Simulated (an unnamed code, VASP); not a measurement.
Two plane-wave programs on Sc

```
Sc
1.0
     3.22033    0.00000    0.00000
    -1.61016    2.78888    0.00000
     0.00000    0.00000   10.26530
Sc
4
Direct
  0.00000 0.00000 0.00000
  0.00000 0.00000 0.50000
  0.33333 0.66667 0.25000
  0.66667 0.33333 0.75000
```

Alike in both runs: task single point; functional BLYP; k mesh 12 × 12 × 4; occupations fermi-dirac, width 0.1 eV; no spin polarisation.

|  | VASP | unnamed code |
| --- | --- | --- |
| version | VASP 6.6.1 | unnamed code |
| potentials or method | VASP PAW PBE potentials, release 64 (Sc_sv) | plane waves (420 eV) with PAW, scalar-relativistic |
| plane-wave cutoff (eV) | 520 | 420 |
| valence electrons in the cell | 44 | 44 |

|  | VASP | unnamed code | unnamed code less VASP |
| --- | --- | --- | --- |
| pressure (GPa) | 4.7 | 4.7 | -0.02 |
| traceless stress, the component that is largest in VASP (GPa) | 0.11 | 0.10 | -0.007 |

VASP's potentials were made for PBE, not for BLYP.

Cost of the runs:

|  | VASP | unnamed code |
| --- | --- | --- |
| wall time | not given | 5 s |
| run on | 1 core | 2 threads |
| processor | Intel Xeon Platinum 8488C (Sapphire Rapids) | Arm Neoverse V1 |
| launch command | `mpirun -np 1 vasp_std > vasp.out` | not recorded |

Each time is that of a single run on a host shared with other jobs, which can slow it. A run may also have computed things that aren't shown. The unnamed code was a development build. These times show the scale of the cost.
